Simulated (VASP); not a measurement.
# MnF2 (P4_2/mnm) in VASP: notebook

The runs below take MnF2 through single point, relaxation of cell and atoms, with PBE.

Program: VASP 6.6.1. These are calculated values, not measurements. Logs are shortened: lines on timing, memory, paths and dates and some standing lists are left out, and cuts for length are marked.

## 1. The cell of the first run

Symmetry: P4_2/mnm, No. 136, tetragonal system. The conventional cell has a = 4.862 Å, b = 4.862 Å, c = 2.733 Å, α = 90.00°, β = 90.00°, γ = 90.00°. Within 2.6 Å of Mn (site symmetry mmm) lie 6 F at 1.98 to 2.00 Å. Within 2.6 Å of F (site symmetry m2m) lie 3 Mn at 1.98 to 2.00 Å.

## 2. Single point, PBE

Input file INCAR:

```
  ALGO = Normal
  EDIFF = 1E-6
  ENCUT = 520
  GGA = PE
  ISIF = 2
  ISMEAR = 0
  LASPH = T
  LCHARG = T
  LELF = T
  LREAL = F
  LVHAR = T
  LWAVE = F
  NBANDS = 36
  NELM = 60
  PREC = Accurate
  SIGMA = 0.1
```

Input file KPOINTS:

```
k-points
0
Gamma
  4 4 6
```

Input file POSCAR:

```
MnF2
1.0
    4.8619734777      0.0000000000      0.0000000000
    0.0000000000      4.8619734777      0.0000000000
    0.0000000000      0.0000000000      2.7325969992
Mn F
2 4
Direct
    0.0000000000      0.0000000000      0.0000000000
    0.5000000000      0.5000000000      0.5000000000
    0.2883425671      0.2883425671      0.0000000000
    0.2116574329      0.7883425671      0.5000000000
    0.7116574329      0.7116574329      0.0000000000
    0.7883425671      0.2116574329      0.5000000000
```

Potentials or basis: VASP PAW PBE potentials, release 64 (Mn_pv, F).

Run with:

```
cat potpaw_PBE.64/Mn_pv/POTCAR potpaw_PBE.64/F/POTCAR > POTCAR
mpirun -np 1 vasp_std > vasp.out
```

OUTCAR:

```text
EDIFF = 1E-6
   ENCUT = 520
   GGA = PE
   ISIF = 2
   ISMEAR = 0
   LASPH = T
   LREAL = F
   NELM = 60
   PREC = Accurate

 ion  position               nearest neighbor table
   1  0.000  0.000  0.000-   3 1.98   5 1.98   4 2.00   6 2.00   4 2.00   6 2.00
   2  0.500  0.500  0.500-   4 1.98   6 1.98   5 2.00   3 2.00   3 2.00   5 2.00
   3  0.288  0.288  0.000-   1 1.98   2 2.00   2 2.00
   4  0.212  0.788  0.500-   2 1.98   1 2.00   1 2.00
   5  0.712  0.712  0.000-   1 1.98   2 2.00   2 2.00
   6  0.788  0.212  0.500-   2 1.98   1 2.00   1 2.00

  LATTYP: Found a simple tetragonal cell.
 ALAT       =     4.8619734777
 C/A-ratio  =     0.5620345343

  Lattice vectors:

 A1 = (   4.8619734777,   0.0000000000,   0.0000000000)
 A2 = (   0.0000000000,   4.8619734777,   0.0000000000)
 A3 = (   0.0000000000,   0.0000000000,   2.7325969992)

Analysis of symmetry for initial positions (statically):
=====================================================================
 Subroutine PRICEL returns:
 Original cell was already a primitive cell.

 Routine SETGRP: Setting up the symmetry group for a
 simple tetragonal supercell.

 Subroutine GETGRP returns: Found 16 space group operations
 (whereof  8 operations were pure point group operations)
 out of a pool of 16 trial point group operations.

The static configuration has the point symmetry D_2h.
 The point group associated with its full space group is D_4h.

Analysis of symmetry for dynamics (positions and initial velocities):
=====================================================================
 Subroutine PRICEL returns:
 Original cell was already a primitive cell.

 Routine SETGRP: Setting up the symmetry group for a
 simple tetragonal supercell.

 Subroutine GETGRP returns: Found 16 space group operations
 (whereof  8 operations were pure point group operations)
 out of a pool of 16 trial point group operations.

The dynamic configuration has the point symmetry D_2h.
 The point group associated with its full space group is D_4h.

 Subroutine INISYM returns: Found 16 space group operations
 (whereof  8 operations are pure point group operations),
 and found     1 'primitive' translations

----------------------------------------------------------------------------------------

                                     Primitive cell

  volume of cell :      64.5953

  direct lattice vectors                    reciprocal lattice vectors
     4.861973478  0.000000000  0.000000000     0.205677798  0.000000000  0.000000000
     0.000000000  4.861973478  0.000000000     0.000000000  0.205677798  0.000000000
     0.000000000  0.000000000  2.732596999     0.000000000  0.000000000  0.365952243

  length of vectors
     4.861973478  4.861973478  2.732596999     0.205677798  0.205677798  0.365952243

  position of ions in fractional coordinates (direct lattice)
     0.000000000  0.000000000  0.000000000
     0.500000000  0.500000000  0.500000000
     0.288342567  0.288342567  0.000000000
     0.211657433  0.788342567  0.500000000
     0.711657433  0.711657433  0.000000000
     0.788342567  0.211657433  0.500000000

  ion indices of the primitive-cell ions
   primitive index   ion index
                 1           1
                 2           2
                 3           3
                 4           4
                 5           5
                 6           6

----------------------------------------------------------------------------------------

 KPOINTS: k-points

Automatic generation of k-mesh.
 Grid dimensions read from file:
 generate k-points for:    4    4    6

 Generating k-lattice:

  Cartesian coordinates                     Fractional coordinates (reciprocal lattice)
     0.051419450  0.000000000  0.000000000     0.250000000  0.000000000  0.000000000
     0.000000000  0.051419450  0.000000000     0.000000000  0.250000000  0.000000000
     0.000000000  0.000000000  0.060992040     0.000000000  0.000000000  0.166666667

  Length of vectors
     0.051419450  0.051419450  0.060992040

  Shift w.r.t. Gamma in fractional coordinates (k-lattice)
     0.000000000  0.000000000  0.000000000

 Subroutine IBZKPT returns following result:
 ===========================================

 Found     24 irreducible k-points:

 Following reciprocal coordinates:
            Coordinates               Weight
  0.000000  0.000000  0.000000      1.000000
  0.250000  0.000000  0.000000      4.000000
  0.500000  0.000000  0.000000      2.000000
  0.250000  0.250000  0.000000      4.000000
  0.500000  0.250000  0.000000      4.000000
  0.500000  0.500000  0.000000      1.000000
[... 16 lines left out ...]
  0.500000  0.250000  0.500000      4.000000
  0.500000  0.500000  0.500000      1.000000
   k-points           NKPTS =     24   k-points in BZ     NKDIM =     24   number of bands    NBANDS=     36
   number of dos      NEDOS =    301   number of ions     NIONS =      6
   total plane-waves  NPLWV =  25920
   dimension x,y,z NGX =    36 NGY =   36 NGZ =   20
   dimension x,y,z NGXF=    72 NGYF=   72 NGZF=   40
   ions per type =               2   4
   NGX,Y,Z   is equivalent  to a cutoff of  12.31, 12.31, 12.17 a.u.
   NGXF,Y,Z  is equivalent  to a cutoff of  24.62, 24.62, 24.34 a.u.
 SYSTEM =  unknown system
   PREC   = accura    normal or accurate (medium, high low for compatibility)
   ISTART =      0    job   : 0-new  1-cont  2-samecut
   ICHARG =      2    charge: 1-file 2-atom 10-const
   ISPIN  =      1    spin polarized calculation?
   LNONCOLLINEAR =      F non collinear calculations
   LSORBIT =      F    spin-orbit coupling
   LASPH  =      T    aspherical Exc in radial PAW
   ENCUT  =  520.0 eV  38.22 Ry    6.18 a.u.   9.04  9.04  5.08*2*pi/ulx,y,z
   NELM   =     60;   NELMIN=  2; NELMDL= -5     # of ELM steps
   EDIFF  = 0.1E-05   stopping-criterion for ELM
   LREAL  =      F    real-space projection
   EDIFFG = 0.1E-04   stopping-criterion for IOM
   NSW    =      0    number of steps for IOM
   IBRION =     -1    ionic relax: 0-MD 1-quasi-New 2-CG
   NFREE  =      0    steps in history (QN), initial steepest desc. (CG)
   ISIF   =      2    stress and relaxation
   ISYM   =      2    0-nonsym 1-usesym 2-fastsym
   POTIM  = 0.5000    time-step for ionic-motion
   TEBEG  =    0.0;   TEEND  =   0.0 temperature during run
   PSTRESS=    0.0 pullay stress
   NELECT =      54.0000    total number of electrons
   NUPDOWN=      -1.0000    fix difference up-down
   EMIN   =  10.00;   EMAX   =-10.00  energy-range for DOS
   EFERMI =   0.00;   METHOD = LEGACY
   ISMEAR =     0;   SIGMA  =   0.10  broadening in eV -4-tet -1-fermi 0-gaus
   EFERMI_NEDOS =   21; number of points for ismear=-14 and -15
   IALGO  =     38    algorithm
   IMIX   =      4    mixing-type and parameters
     AMIX     =   0.40;   BMIX     =  1.00
     AMIX_MAG =   1.60;   BMIX_MAG =  1.00
  volume/ion in A,a.u.               =      10.77        72.65
  Fermi-wavevector in a.u.,A,eV,Ry     =   1.542195  2.914325 32.359607  2.378364
  Thomas-Fermi vector in A             =   2.648034
   LORBIT       =      0    0 simple, 1 ext, 2 COOP (PROOUT), +10 PAW based schemes
   GGA     = PE    functional components
   LHFCALC =     F    Hartree Fock is set to
   AEXX    =    0.0000 exact exchange contribution
   IVDW    =     0    specifies the selected vdW correction
   LEPSILON=     F    determine dielectric tensor
   LRPA    =     F    only Hartree local field effects (RPA)
 non-spin polarized calculation
 Gauss-broadening in eV      SIGMA  =   0.10
  energy-cutoff  :      520.00
  volume of cell :       64.60
 maximum number of plane-waves:      1760
   NGX = 19   NGY = 19   NGZ = 11

 number of electron      54.0000054 magnetization

 Free energy of the ion-electron system (eV)
  ---------------------------------------------------
  ext. energy  EPLUGINS =         0.00000000
  ---------------------------------------------------
  free energy    TOTEN  =       -34.33983231 eV

  energy without entropy =      -34.28427173  energy(sigma->0) =      -34.31205202

 E-fermi :   5.2429     XC(G=0): -10.8836

 val. band max:        5.2330894794   @ k =   0.0000   0.0000   0.3333
 cond. band min:       5.2567139952   @ k =   0.5000   0.0000   0.3333
 fundamental gap:      0.0236245158
 Fermi energy:         5.2428980588

 k-point     1 :       0.0000    0.0000    0.0000
  band No.  band energies     occupation
      1     -43.1246      2.00000
      2     -43.1246      2.00000
      3     -42.8820      2.00000
      4     -42.8791      2.00000
      5     -42.8180      2.00000
      6     -42.8180      2.00000
[... 28 lines left out ...]
     35      13.0696      0.00000
     36      14.7790      0.00000

 k-point     2 :       0.2500    0.0000    0.0000
  band No.  band energies     occupation
      1     -43.1245      2.00000
      2     -43.1245      2.00000
      3     -42.8815      2.00000
      4     -42.8795      2.00000
      5     -42.8182      2.00000
      6     -42.8182      2.00000
[... 28 lines left out ...]
     35      13.5968      0.00000
     36      14.9528      0.00000

 k-point     3 :       0.5000    0.0000    0.0000
  band No.  band energies     occupation
      1     -43.1243      2.00000
      2     -43.1243      2.00000
      3     -42.8805      2.00000
      4     -42.8805      2.00000
      5     -42.8184      2.00000
      6     -42.8184      2.00000
[... 28 lines left out ...]
     35      14.7270      0.00000
     36      14.7270      0.00000
[... 742 lines left out ...]
 k-point    23 :       0.5000    0.2500    0.5000
  band No.  band energies     occupation
      1     -43.0939      2.00000
      2     -43.0939      2.00000
      3     -43.0599      2.00000
      4     -43.0599      2.00000
      5     -42.8024      2.00000
      6     -42.8024      2.00000
[... 28 lines left out ...]
     35      14.8730      0.00000
     36      14.8730      0.00000

 k-point    24 :       0.5000    0.5000    0.5000
  band No.  band energies     occupation
      1     -43.0938      2.00000
      2     -43.0938      2.00000
      3     -43.0598      2.00000
      4     -43.0598      2.00000
      5     -42.8025      2.00000
      6     -42.8025      2.00000
[... 28 lines left out ...]
     35      14.4271      0.00000
     36      14.4271      0.00000

------------------------ aborting loop because EDIFF is reached ----------------------------------------

  FORCE on cell =-STRESS in cart. coord.  units (eV):
  Direction    XX          YY          ZZ          XY          YZ          ZX
  --------------------------------------------------------------------------------------
  -------------------------------------------------------------------------------------
  Total        0.1609478      0.1609478      0.2723886      0.0000000      0.0000000      0.0000000
  in kB        3.9920396      3.9920396      6.7561414      0.0000000      0.0000000      0.0000000
  external PRESSURE =       4.9134069 kB  Pullay stress =       0.0000000 kB

 VOLUME and BASIS-vectors are now :
 -----------------------------------------------------------------------------
  energy-cutoff  :      520.00
  volume of cell :       64.60
      direct lattice vectors                 reciprocal lattice vectors
     4.861973478  0.000000000  0.000000000     0.205677798  0.000000000  0.000000000
     0.000000000  4.861973478  0.000000000     0.000000000  0.205677798  0.000000000
     0.000000000  0.000000000  2.732596999     0.000000000  0.000000000  0.365952243

 POSITION                                       TOTAL-FORCE (eV/Angst)
 -----------------------------------------------------------------------------------
      0.00000      0.00000      0.00000         0.000000     -0.000000      0.000000
      2.43099      2.43099      1.36630         0.000000     -0.000000      0.000000
      1.40191      1.40191      0.00000        -0.017982     -0.017982      0.000000
      1.02907      3.83290      1.36630         0.017982     -0.017982      0.000000
      3.46006      3.46006      0.00000         0.017982      0.017982      0.000000
      3.83290      1.02907      1.36630        -0.017982      0.017982      0.000000
 -----------------------------------------------------------------------------------
    total drift:                                0.000000      0.000000     -0.000000

  FREE ENERGIE OF THE ION-ELECTRON SYSTEM (eV)
  ---------------------------------------------------
  free  energy   TOTEN  =       -34.3398323057 eV

  energy  without entropy=      -34.2842717312  energy(sigma->0) =      -34.31205202
```

Run time: 22 s. Hardware: 1 thread of Intel Xeon Platinum 8488C (Sapphire Rapids), shared host; peak memory 0.19 GiB.

Results:

* Free energy: -34.3398 eV
* Pressure: 0.5 GPa
* Largest force: 0.025 eV/Å
* Band gap on the k mesh: zero (bands 27 and 28 overlap by 0.64 eV)

Forces on the atoms (eV/Å):
```
Mn   0.000  0.000  0.000
Mn   0.000  0.000  0.000
F   -0.018 -0.018  0.000
F    0.018 -0.018  0.000
F    0.018  0.018  0.000
F   -0.018  0.018  0.000
```

Levels at points of the mesh, in eV from the Fermi level:
```tsv
k point	band 24	band 25	band 26	band 27	band 28	band 29	band 30	band 31
(0.00, 0.00, 0.00)	-1.56	-0.65	-0.14	-0.14	0.30	0.42	1.16	1.16
(0.50, 0.00, 0.00)	-1.45	-0.10	-0.10	0.07	0.07	0.97	0.97	1.10
(0.50, 0.50, 0.00)	-1.64	-0.13	-0.13	-0.03	-0.03	0.86	0.86	1.16
(0.00, 0.00, 0.50)	-0.53	-0.39	-0.39	0.45	0.45	1.07	1.07	1.17
(0.50, 0.00, 0.50)	-0.95	-0.20	-0.20	0.40	0.40	0.51	0.51	2.05
(0.50, 0.50, 0.50)	-0.64	-0.46	-0.46	0.44	0.44	1.14	1.14	1.31
```

Caveat: the k points lie up to 0.38 Å⁻¹ apart, too coarse for converged energies and pressures of a metal; the run has no spin polarisation; semilocal functionals often make such compounds metallic where correlation or magnetic order opens a gap, which also shifts bond lengths.

## 3. Single point, PBE

This run uses another cell than the first one, of 13.11 Å³/atom.

Input file INCAR:

```
ALGO = Normal
EDIFF = 1E-6
ENCUT = 520
GGA = PE
ISIF = 2
ISMEAR = 0
LASPH = T
LCHARG = F
LREAL = F
LWAVE = F
NBANDS = 36
NELM = 100
PREC = Accurate
SIGMA = 0.1
```

KPOINTS is that of step 2.

Input file POSCAR:

```
MnF2
1.0
    4.8738000000      0.0000000000      0.0000000000
    0.0000000000      4.8738000000      0.0000000000
    0.0000000000      0.0000000000      3.3107000000
Mn F
2 4
Direct
    0.0000000000      0.0000000000      0.0000000000
    0.5000000000      0.5000000000      0.5000000000
    0.3053000000      0.3053000000      0.0000000000
    0.1947000000      0.8053000000      0.5000000000
    0.6947000000      0.6947000000      0.0000000000
    0.8053000000      0.1947000000      0.5000000000
```

Potentials or basis: VASP PAW PBE potentials, release 64 (Mn_pv, F).

Run with:

```
cat potpaw_PBE.64/Mn_pv/POTCAR potpaw_PBE.64/F/POTCAR > POTCAR
mpirun -np 1 vasp_std > vasp.out
```

Wall time 33 s (1 thread of Intel Xeon Platinum 8488C (Sapphire Rapids), shared host); peak memory 0.2 GiB.

The run converged. Its results:

- Free energy: -33.4800 eV
- Pressure: -15.8 GPa
- Largest force: 0.032 eV/Å
- Band gap on the k mesh: zero (bands 27 and 28 overlap by 0.19 eV)

Forces in eV/Å, atoms in the order of the input:
```
Mn   0.000  0.000  0.000
Mn   0.000  0.000  0.000
F    0.023  0.023  0.000
F   -0.023  0.023  0.000
F   -0.023 -0.023  0.000
F    0.023 -0.023  0.000
```

Stress tensor (GPa, compression positive):
```
-14.29   0.00   0.00
  0.00 -14.29   0.00
  0.00   0.00 -18.77
```

Levels at points of the mesh, in eV from the Fermi level:
```
           k point  band 24  band 25  band 26  band 27  band 28  band 29  band 30  band 31
(0.00, 0.00, 0.00)    -0.40    -0.30    -0.25    -0.25     0.23     0.27     1.23     1.23
(0.50, 0.00, 0.00)    -0.31    -0.14    -0.14    -0.03    -0.03     0.91     0.91     1.13
(0.50, 0.50, 0.00)    -0.45    -0.24    -0.24    -0.01    -0.01     0.71     0.71     1.23
(0.00, 0.00, 0.50)    -0.20    -0.08    -0.08    -0.07    -0.07     0.73     0.73     0.84
(0.50, 0.00, 0.50)    -0.46    -0.06    -0.06     0.06     0.06     0.40     0.40     1.37
(0.50, 0.50, 0.50)    -0.26    -0.13    -0.13    -0.04    -0.04     0.70     0.70     0.95
```

Caveat: the cell stands under tension; the run has no spin polarisation; semilocal functionals often make such compounds metallic where correlation or magnetic order opens a gap, which also shifts bond lengths.

(Part 1 of 2 ends here.)

The gap in the log of VASP goes by the Fermi energy; the results here count the filled bands.